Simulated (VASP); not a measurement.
Here is a VASP 6.6.1 calculation.

POSCAR

```
CoOF6
1.0
    5.2827090000      0.0000000000      0.0000000000
   -2.6413550000      4.5749650000      0.0000000000
   -2.6413550000      1.5249880000      4.5043840000
Co O F
1 1 6
Direct
    0.0000000000      0.0000000000      0.0000000000
    0.5000000000      0.5000000000      0.5000000000
    0.1680000000      0.2490000000      0.2520000000
    0.7510000000      0.6670000000      0.2520000000
    0.3330000000      0.8320000000      0.2520000000
    0.8320000000      0.7510000000      0.7480000000
    0.2490000000      0.3330000000      0.7480000000
    0.6670000000      0.1680000000      0.7480000000
```

The input INCAR.step1:

```
PREC     = Accurate       # precision mode
ENCUT    = 520            # plane-wave cutoff, eV
ISMEAR   = 0              # smearing method
SIGMA    = 0.0118         # smearing width, eV
LREAL    = F              # projectors in reciprocal space
LASPH    = T              # aspherical terms in the spheres
NELM     = 100            # most SCF steps
NBANDS   = 38             # bands
ISYM     = 0            
GGA      = PE             # functional
ALGO     = Normal         # electronic algorithm
EDIFF    = 1E-4           # SCF threshold, eV
LWAVE    = T              # write WAVECAR
LCHARG   = F              # write CHGCAR
```

INCAR.step2

```
PREC     = Accurate       # precision mode
ENCUT    = 520            # plane-wave cutoff, eV
EDIFF    = 1E-6           # SCF threshold, eV
ISMEAR   = 0              # smearing method
SIGMA    = 0.0118         # smearing width, eV
LREAL    = F              # projectors in reciprocal space
LASPH    = T              # aspherical terms in the spheres
NELM     = 100            # most SCF steps
ALGO     = Normal         # electronic algorithm
ISIF     = 2              # what is computed and relaxed
LWAVE    = F              # write WAVECAR
LCHARG   = F              # write CHGCAR
METAGGA  = R2SCAN         # meta-GGA
LMIXTAU  = T            
NBANDS   = 38             # bands
ISYM     = 0            
ISTART   = 1
```

Contents of KPOINTS:

```
Automatic mesh
0
Gamma
  4 4 4
  0.5 0.5 0.5
```

Potentials or basis: VASP PAW PBE potentials, release 64 (Co, O, F).

Run with:

```console
$ cat potpaw_PBE.64/Co/POTCAR potpaw_PBE.64/O/POTCAR potpaw_PBE.64/F/POTCAR > POTCAR
$ cp INCAR.step1 INCAR
$ mpirun -np 1 vasp_std > vasp.out
$ cp INCAR.step2 INCAR
$ mpirun -np 1 vasp_std > vasp.out
```

(1) Predict the band gap on the k mesh.

(2) What does it give for the largest force?

(3) What does it give for the pressure?

## Answers

(1) zero (an odd number of electrons rules out a gap without spin polarisation).

(2) 1.303 eV/Å.

(3) -14.2 GPa.

Caveat: the k points lie up to 0.36 Å⁻¹ apart, too coarse for converged energies and pressures of a metal; the PAW data sets were made with another functional, which shifts forces and pressure a little; an odd number of electrons without spin polarisation forces a metal; a magnetic or distorted state may lie lower; the run has no spin polarisation; semilocal functionals often make such compounds metallic where correlation or magnetic order opens a gap, which also shifts bond lengths.

Time and hardware: the r2SCAN single point behind this (8 atoms in its input) took 26 min on one MPI rank of Intel Xeon Platinum 8259CL (Skylake/Cascade Lake). The host was shared, so the time is rough.
